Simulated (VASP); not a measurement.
Input of a VASP 6.6.1 run:

The input INCAR:

```
PREC     = Accurate       # precision mode
ENCUT    = 520            # plane-wave cutoff, eV
EDIFF    = 1E-6           # SCF threshold, eV
ISMEAR   = -1             # smearing method
SIGMA    = 0.05           # smearing width, eV
LREAL    = False          # projectors in reciprocal space
LASPH    = True           # aspherical terms in the spheres
NELM     = 60             # most SCF steps
ALGO     = Normal         # electronic algorithm
ISIF     = 2              # what is computed and relaxed
LWAVE    = False          # write WAVECAR
LCHARG   = False          # write CHGCAR
GGA      = RE             # functional
IVDW     = 12             # dispersion correction
NBANDS   = 28             # bands
```

KPOINTS

```
regular mesh
0
Gamma
  7 7 6
```

The input POSCAR:

```
SnO
1.0
    3.7880991788      0.0000000000      0.0000000000
    0.0000000000      3.7880991788      0.0000000000
    0.0000000000      0.0000000000      4.8541142359
Sn O
2 2
Direct
    0.5000000000      0.0000000000      0.7646261400
    0.0000000000      0.5000000000      0.2353738600
    0.0000000000      0.0000000000      0.0000000000
    0.5000000000      0.5000000000      0.0000000000
```

Potentials or basis: VASP PAW PBE potentials, release 64 (Sn_d, O).

Command:

```sh
$ cat potpaw_PBE.64/Sn_d/POTCAR potpaw_PBE.64/O/POTCAR > POTCAR
$ mpirun -np 1 vasp_std > vasp.out
```

(1) Estimate the largest force.

(2) Predict the pressure.

Results:

(1) 0.926 eV/Å.

(2) 3.8 GPa.

Caveat: the cell stands under pressure; the PAW data sets were made with another functional, which shifts forces and pressure a little.

The revPBE+D3(BJ) single point behind this (4 atoms in its input) needed 37 s on one MPI rank of Intel Xeon 6975P-C (Granite Rapids). The host was shared, so the time is rough.
